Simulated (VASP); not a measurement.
Set up this calculation in VASP 6.6.1, as the native input.

- Task: single point
- Functional: r2SCAN
- Potentials or basis: VASP PAW PBE potentials, release 64 (Ta_pv)
- Cutoff: 520 eV
- k mesh: 12 × 12 × 6
- Occupations: gaussian, width 0.15 eV
- Spin: no spin polarisation
- Dipole correction: no
- Further INCAR settings: ALGO = Normal; EDIFF = 1e-06; NBANDS = 54

The system is Ta.

```
Ta
1.0
     5.01620    0.00000    0.00000
    -2.50810    4.34415    0.00000
     0.00000    0.00000    8.40102
Ta
8
Direct
  0.00000 0.32353 0.00000
  0.32353 0.00000 0.00000
  0.67647 0.67647 0.00000
  0.00000 0.67647 0.50000
  0.67647 0.00000 0.50000
  0.32353 0.32353 0.50000
  0.66667 0.33333 0.75000
  0.33333 0.66667 0.25000
```

One way to write it, as run:

POSCAR

```
Ta
1.0
    5.0161950319      0.0000000000      0.0000000000
   -2.5080975160      4.3441523279      0.0000000000
    0.0000000000      0.0000000000      8.4010153697
Ta
8
Direct
    0.0000000000      0.3235295489      0.0000000000
    0.3235295489      0.0000000000      0.0000000000
    0.6764704511      0.6764704511      0.0000000000
    0.0000000000      0.6764704511      0.5000000000
    0.6764704511      0.0000000000      0.5000000000
    0.3235295489      0.3235295489      0.5000000000
    0.6666666667      0.3333333333      0.7500000000
    0.3333333333      0.6666666667      0.2500000000
```

INCAR.step1

```
ALGO = Normal
EDIFF = 1E-4
ENCUT = 520
GGA = PE
ISMEAR = 0
KPAR = 4
LASPH = T
LCHARG = F
LREAL = F
LWAVE = T
NBANDS = 54
NELM = 80
PREC = Accurate
SIGMA = 0.15
```

INCAR.step2

```
ALGO = Normal
EDIFF = 1E-6
ENCUT = 520
ISIF = 2
ISMEAR = 0
ISTART = 1
KPAR = 4
LASPH = T
LCHARG = F
LMIXTAU = T
LREAL = F
LWAVE = F
METAGGA = R2SCAN
NBANDS = 54
NELM = 80
PREC = Accurate
SIGMA = 0.15
```

KPOINTS

```
k-points
0
Gamma
  12 12 6
```

Potentials or basis: VASP PAW PBE potentials, release 64 (Ta_pv).

Run with:

```console
$ cat potpaw_PBE.64/Ta_pv/POTCAR > POTCAR
$ cp INCAR.step1 INCAR
$ mpirun -np 4 vasp_std > vasp.out
$ cp INCAR.step2 INCAR
$ mpirun -np 4 vasp_std > vasp.out
```

It gave:

```json
{
  "Pressure": "0.4 GPa",
  "Largest force": "0.007 eV/Å",
  "Band gap on the k mesh": "zero (bands 44 and 45 overlap by 0.52 eV)"
}
```

Caveat: the PAW data sets were made with another functional, which shifts forces and pressure a little; spin-orbit coupling is left out, which moves the levels of the heavy elements.

Wall time 22 min on 4 MPI ranks on Oxide Virtual Turin-like Processor, with other jobs on the host, peak memory 0.69 GiB a rank.
